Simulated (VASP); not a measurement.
# MnO2 (P-3m1) in VASP: single point with PBE+U

Aim: the single point of MnO2 with PBE+U.

All numbers are computed with VASP 6.6.1; they aren't measurements. Logs are shortened: lines on timing, memory, paths and dates and some standing lists are left out, and cuts for length are marked.

## 1. The cell of the first run

It takes space group P-3m1 (No. 164, trigonal). Conventional cell: a = 2.920 Å, b = 2.920 Å, c = 5.507 Å, α = 90.00°, β = 90.00°, γ = 120.00°. Mn (site symmetry -3m) has 6 O at 1.94 Å within 2.6 Å. O (site symmetry 3m) has 3 Mn at 1.94 Å and 3 O at 2.54 Å within 2.6 Å.

## 2. Single point, PBE+U

Contents of INCAR:

```
  ALGO = Normal
  EDIFF = 1E-7
  ENCUT = 520
  GGA = PE
  ISIF = 2
  ISMEAR = 0
  LASPH = T
  LCHARG = T
  LDAU = T
  LDAUJ = 0 0
  LDAUL = 2 -1
  LDAUPRINT = 1
  LDAUTYPE = 2
  LDAUU = 3.9 0
  LELF = T
  LMAXMIX = 4
  LREAL = F
  LVHAR = T
  LWAVE = F
  NBANDS = 20
  NELM = 150
  PREC = Accurate
  SIGMA = 0.05
```

Contents of KPOINTS:

```
k-points
0
Gamma
  10 10 6
```

Contents of POSCAR:

```
MnO2
1.0
    2.9203003366      0.0000000000      0.0000000000
   -1.4601501683      2.5290542782      0.0000000000
    0.0000000000      0.0000000000      5.5070216066
Mn O
1 2
Direct
    0.0000000000      0.0000000000      0.0000000000
    0.3333333333      0.6666666667      0.1728657965
    0.6666666667      0.3333333333      0.8271342035
```

Potentials or basis: VASP PAW PBE potentials, release 64 (Mn_pv, O).

The run is started by

```bash
cat potpaw_PBE.64/Mn_pv/POTCAR potpaw_PBE.64/O/POTCAR > POTCAR
mpirun -np 1 vasp_std > vasp.out
```

OUTCAR:

```text
EDIFF = 1E-7
   ENCUT = 520
   GGA = PE
   ISIF = 2
   ISMEAR = 0
   LASPH = T
   LREAL = F
   NELM = 150
   PREC = Accurate

 ion  position               nearest neighbor table
   1  0.000  0.000  0.000-   2 1.94   3 1.94   3 1.94   2 1.94   3 1.94   2 1.94
   2  0.333  0.667  0.173-   1 1.94   1 1.94   1 1.94
   3  0.667  0.333  0.827-   1 1.94   1 1.94   1 1.94

  LATTYP: Found a hexagonal cell.
 ALAT       =     2.9203003366
 C/A-ratio  =     1.8857723425

  Lattice vectors:

 A1 = (   2.9203003366,   0.0000000000,   0.0000000000)
 A2 = (  -1.4601501683,   2.5290542782,   0.0000000000)
 A3 = (   0.0000000000,   0.0000000000,   5.5070216066)

Analysis of symmetry for initial positions (statically):
=====================================================================
 Subroutine PRICEL returns:
 Original cell was already a primitive cell.

 Routine SETGRP: Setting up the symmetry group for a
 hexagonal supercell.

 Subroutine GETGRP returns: Found 12 space group operations
 (whereof 12 operations were pure point group operations)
 out of a pool of 24 trial point group operations.

The static configuration has the point symmetry D_3d.

Analysis of symmetry for dynamics (positions and initial velocities):
=====================================================================
 Subroutine PRICEL returns:
 Original cell was already a primitive cell.

 Routine SETGRP: Setting up the symmetry group for a
 hexagonal supercell.

 Subroutine GETGRP returns: Found 12 space group operations
 (whereof 12 operations were pure point group operations)
 out of a pool of 24 trial point group operations.

The dynamic configuration has the point symmetry D_3d.

 Subroutine INISYM returns: Found 12 space group operations
 (whereof 12 operations are pure point group operations),
 and found     1 'primitive' translations

----------------------------------------------------------------------------------------

                                     Primitive cell

  volume of cell :      40.6726

  direct lattice vectors                    reciprocal lattice vectors
     2.920300337  0.000000000  0.000000000     0.342430533  0.197702360  0.000000000
    -1.460150168  2.529054278  0.000000000     0.000000000  0.395404720  0.000000000
     0.000000000  0.000000000  5.507021607     0.000000000  0.000000000  0.181586359

  length of vectors
     2.920300337  2.920300337  5.507021607     0.395404721  0.395404720  0.181586359

  position of ions in fractional coordinates (direct lattice)
     0.000000000  0.000000000  0.000000000
     0.333333333  0.666666667  0.172865796
     0.666666667  0.333333333  0.827134204

  ion indices of the primitive-cell ions
   primitive index   ion index
                 1           1
                 2           2
                 3           3

----------------------------------------------------------------------------------------

 KPOINTS: k-points

Automatic generation of k-mesh.
 Grid dimensions read from file:
 generate k-points for:   10   10    6

 Generating k-lattice:

  Cartesian coordinates                     Fractional coordinates (reciprocal lattice)
     0.034243053  0.019770236  0.000000000     0.100000000  0.000000000  0.000000000
     0.000000000  0.039540472  0.000000000     0.000000000  0.100000000  0.000000000
     0.000000000  0.000000000  0.030264393     0.000000000  0.000000000  0.166666667

  Length of vectors
     0.039540472  0.039540472  0.030264393

  Shift w.r.t. Gamma in fractional coordinates (k-lattice)
     0.000000000  0.000000000  0.000000000

 Subroutine IBZKPT returns following result:
 ===========================================

 Found     72 irreducible k-points:

 Following reciprocal coordinates:
            Coordinates               Weight
  0.000000  0.000000  0.000000      1.000000
  0.100000  0.000000  0.000000      6.000000
  0.200000  0.000000  0.000000      6.000000
  0.300000  0.000000  0.000000      6.000000
  0.400000  0.000000  0.000000      6.000000
  0.500000  0.000000  0.000000      3.000000
[... 16 lines left out ...]
  0.000000  0.400000  0.166667      6.000000
  0.500000  0.000000  0.166667      6.000000
 [... further k-points ...]
   k-points           NKPTS =     72   k-points in BZ     NKDIM =     72   number of bands    NBANDS=     20
   number of dos      NEDOS =    301   number of ions     NIONS =      3
   total plane-waves  NPLWV =  24192
   dimension x,y,z NGX =    24 NGY =   24 NGZ =   42
   dimension x,y,z NGXF=    48 NGYF=   48 NGZF=   84
   ions per type =               1   2
   NGX,Y,Z   is equivalent  to a cutoff of  13.66, 13.66, 12.68 a.u.
   NGXF,Y,Z  is equivalent  to a cutoff of  27.33, 27.33, 25.36 a.u.
 SYSTEM =  unknown system
   PREC   = accura    normal or accurate (medium, high low for compatibility)
   ISTART =      0    job   : 0-new  1-cont  2-samecut
   ICHARG =      2    charge: 1-file 2-atom 10-const
   ISPIN  =      1    spin polarized calculation?
   LNONCOLLINEAR =      F non collinear calculations
   LSORBIT =      F    spin-orbit coupling
   LASPH  =      T    aspherical Exc in radial PAW
   ENCUT  =  520.0 eV  38.22 Ry    6.18 a.u.   5.43  5.43 10.24*2*pi/ulx,y,z
   NELM   =    150;   NELMIN=  2; NELMDL= -5     # of ELM steps
   EDIFF  = 0.1E-06   stopping-criterion for ELM
   LREAL  =      F    real-space projection
   EDIFFG = 0.1E-05   stopping-criterion for IOM
   NSW    =      0    number of steps for IOM
   IBRION =     -1    ionic relax: 0-MD 1-quasi-New 2-CG
   NFREE  =      0    steps in history (QN), initial steepest desc. (CG)
   ISIF   =      2    stress and relaxation
   ISYM   =      2    0-nonsym 1-usesym 2-fastsym
   POTIM  = 0.5000    time-step for ionic-motion
   TEBEG  =    0.0;   TEEND  =   0.0 temperature during run
   PSTRESS=    0.0 pullay stress
   NELECT =      25.0000    total number of electrons
   NUPDOWN=      -1.0000    fix difference up-down
   EMIN   =  10.00;   EMAX   =-10.00  energy-range for DOS
   EFERMI =   0.00;   METHOD = LEGACY
   ISMEAR =     0;   SIGMA  =   0.05  broadening in eV -4-tet -1-fermi 0-gaus
   EFERMI_NEDOS =   21; number of points for ismear=-14 and -15
   IALGO  =     38    algorithm
   IMIX   =      4    mixing-type and parameters
     AMIX     =   0.40;   BMIX     =  1.00
     AMIX_MAG =   1.60;   BMIX_MAG =  1.00
  volume/ion in A,a.u.               =      13.56        91.49
  Fermi-wavevector in a.u.,A,eV,Ry     =   1.391941  2.630386 26.361267  1.937498
  Thomas-Fermi vector in A             =   2.515731
   LORBIT       =      0    0 simple, 1 ext, 2 COOP (PROOUT), +10 PAW based schemes
 LDA+U is selected, type is set to LDAUTYPE =  2
   angular momentum for each species LDAUL =     2   -1
   U (eV)           for each species LDAUU =   3.9  0.0
   J (eV)           for each species LDAUJ =   0.0  0.0
   GGA     = PE    functional components
   LHFCALC =     F    Hartree Fock is set to
   AEXX    =    0.0000 exact exchange contribution
   IVDW    =     0    specifies the selected vdW correction
   LEPSILON=     F    determine dielectric tensor
   LRPA    =     F    only Hartree local field effects (RPA)
 non-spin polarized calculation
 Gauss-broadening in eV      SIGMA  =   0.05
  energy-cutoff  :      520.00
  volume of cell :       40.67
 maximum number of plane-waves:      1131
 NGX is ok and might be reduce to    24
   NGX = 11   NGY = 11   NGZ = 21

atom =   1  type =  1  l = 2

 onsite density matrix

spin component  1

  0.4977 -0.0000  0.0000  0.0859 -0.0000
 -0.0000  0.4284  0.0000 -0.0000  0.0859
  0.0000  0.0000  0.6518 -0.0000  0.0000
  0.0859 -0.0000 -0.0000  0.4284 -0.0000
 -0.0000  0.0859  0.0000 -0.0000  0.4977

spin component  2

  0.4977 -0.0000  0.0000  0.0859 -0.0000
 -0.0000  0.4284  0.0000 -0.0000  0.0859
  0.0000  0.0000  0.6518 -0.0000  0.0000
  0.0859 -0.0000 -0.0000  0.4284 -0.0000
 -0.0000  0.0859  0.0000 -0.0000  0.4977

 occupancies and eigenvectors

  o =  0.3704  v = -0.5596  0.0000  0.0000  0.8288 -0.0000  0.0000  0.0000  0.0000  0.0000  0.0000      0.0000  0.0000  0.0000  0.0000  0.0000  0.0000  0.0000  0.0000  0.0000  0.0000
  o =  0.3704  v =  0.0000  0.0000  0.0000  0.0000  0.0000 -0.5596  0.0000  0.0000  0.8288 -0.0000      0.0000  0.0000  0.0000  0.0000  0.0000  0.0000  0.0000  0.0000  0.0000  0.0000
  o =  0.3704  v = -0.0000 -0.8288 -0.0000  0.0000  0.5596  0.0000  0.0000  0.0000  0.0000  0.0000      0.0000  0.0000  0.0000  0.0000  0.0000  0.0000  0.0000  0.0000  0.0000  0.0000
  o =  0.3704  v =  0.0000  0.0000  0.0000  0.0000  0.0000 -0.0000 -0.8288 -0.0000  0.0000  0.5596      0.0000  0.0000  0.0000  0.0000  0.0000  0.0000  0.0000  0.0000  0.0000  0.0000
  o =  0.5557  v =  0.0000  0.0000  0.0000  0.0000  0.0000  0.8288 -0.0000  0.0000  0.5596 -0.0000      0.0000  0.0000  0.0000  0.0000  0.0000  0.0000  0.0000  0.0000  0.0000  0.0000
  o =  0.5557  v =  0.8288 -0.0000  0.0000  0.5596 -0.0000  0.0000  0.0000  0.0000  0.0000  0.0000      0.0000  0.0000  0.0000  0.0000  0.0000  0.0000  0.0000  0.0000  0.0000  0.0000
  o =  0.5557  v =  0.0000  0.0000  0.0000  0.0000  0.0000 -0.0000 -0.5596  0.0000 -0.0000 -0.8288      0.0000  0.0000  0.0000  0.0000  0.0000  0.0000  0.0000  0.0000  0.0000  0.0000
  o =  0.5557  v = -0.0000 -0.5596  0.0000 -0.0000 -0.8288  0.0000  0.0000  0.0000  0.0000  0.0000      0.0000  0.0000  0.0000  0.0000  0.0000  0.0000  0.0000  0.0000  0.0000  0.0000
  o =  0.6518  v =  0.0000 -0.0000 -1.0000  0.0000 -0.0000  0.0000  0.0000  0.0000  0.0000  0.0000      0.0000  0.0000  0.0000  0.0000  0.0000  0.0000  0.0000  0.0000  0.0000  0.0000
  o =  0.6518  v =  0.0000  0.0000  0.0000  0.0000  0.0000  0.0000 -0.0000 -1.0000  0.0000 -0.0000      0.0000  0.0000  0.0000  0.0000  0.0000  0.0000  0.0000  0.0000  0.0000  0.0000

 number of electron      25.0000002 magnetization

 Free energy of the ion-electron system (eV)
  ---------------------------------------------------
  ext. energy  EPLUGINS =         0.00000000
  ---------------------------------------------------
  free energy    TOTEN  =       -17.81219652 eV

  energy without entropy =      -17.80111543  energy(sigma->0) =      -17.80665597

 E-fermi :   1.0837     XC(G=0):  -9.3455

 val. band max:        1.0807630656   @ k =   0.1000   0.1000   0.3333
 cond. band min:       1.0925060000   @ k =   0.2000   0.0000   0.1667
 fundamental gap:      0.0117429344
 Fermi energy:         1.0837193297

 k-point     1 :       0.0000    0.0000    0.0000
  band No.  band energies     occupation
      1     -47.4900      2.00000
      2     -47.4900      2.00000
      3     -47.2003      2.00000
      4     -18.1280      2.00000
      5     -16.1649      2.00000
      6      -4.2925      2.00000
[... 12 lines left out ...]
     19      13.0172      0.00000
[... 513 lines left out ...]
      4     -16.6562      2.00000
      5     -16.5754      2.00000
      6      -5.0942      2.00000
[... 12 lines left out ...]
     19      14.6358      0.00000
     20      15.2592      0.00000

 [... further k-points ...]
[... 5 lines left out ...]
  --------------------------------------------------------------------------------------
  -------------------------------------------------------------------------------------
  Total       -3.1506501     -3.1506501     -1.4921335      0.0000000      0.0000000      0.0000000
  in kB     -124.1104374   -124.1104374    -58.7781359      0.0000000      0.0000000      0.0000000
  external PRESSURE =    -102.3330035 kB  Pullay stress =       0.0000000 kB

 VOLUME and BASIS-vectors are now :
 -----------------------------------------------------------------------------
  energy-cutoff  :      520.00
  volume of cell :       40.67
      direct lattice vectors                 reciprocal lattice vectors
     2.920300337  0.000000000  0.000000000     0.342430533  0.197702360  0.000000000
    -1.460150168  2.529054278  0.000000000     0.000000000  0.395404720  0.000000000
     0.000000000  0.000000000  5.507021607     0.000000000  0.000000000  0.181586359

 POSITION                                       TOTAL-FORCE (eV/Angst)
 -----------------------------------------------------------------------------------
      0.00000      0.00000      0.00000        -0.000000      0.000000      0.000000
     -0.00000      1.68604      0.95198        -0.000000      0.000000     -0.748818
      1.46015      0.84302      4.55505         0.000000     -0.000000      0.748818
 -----------------------------------------------------------------------------------
    total drift:                                0.000000     -0.000000     -0.000000

  FREE ENERGIE OF THE ION-ELECTRON SYSTEM (eV)
  ---------------------------------------------------
  free  energy   TOTEN  =       -17.8121965202 eV

  energy  without entropy=      -17.8011154288  energy(sigma->0) =      -17.80665597
```

Wall time 2.5 min (1 thread of Intel Xeon Platinum 8259CL at 2.50GHz (Skylake/Cascade Lake), shared host); peak memory 0.19 GiB.

Results:

```
Free energy   : -17.8122 eV
Pressure      : -10.2 GPa
Largest force : 0.749 eV/Å
```

Forces on the atoms (eV/Å):
```
Mn   0.000  0.000  0.000
O    0.000  0.000 -0.749
O    0.000  0.000  0.749
```

Levels at points of the mesh, in eV from the Fermi level:
```csv
k point,band 11,band 12,band 13,band 14,band 15,band 16
"(0.00, 0.00, 0.00)",-1.46,-0.63,-0.63,0.69,3.65,3.65
"(0.50, 0.00, 0.00)",-2.10,-0.45,-0.22,0.26,3.02,3.59
"(0.00, 0.00, 0.50)",-1.46,-0.64,-0.64,0.77,3.65,3.65
"(0.50, 0.00, 0.50)",-1.96,-0.47,-0.22,0.23,3.01,3.58
```

Eigenvalues of the final occupation matrices:
```
    site  spin  trace               eigenvalues
site 1 d     1   2.50  0.37 0.37 0.56 0.56 0.65
site 1 d     2   2.50  0.37 0.37 0.56 0.56 0.65
```

Caveat: an odd number of electrons without spin polarisation forces a metal; a magnetic or distorted state may lie lower; the run has no spin polarisation; U without spin polarisation on a metal has little footing. Spin polarisation is off, so any magnetic state and its effect on volume and gap are missing.
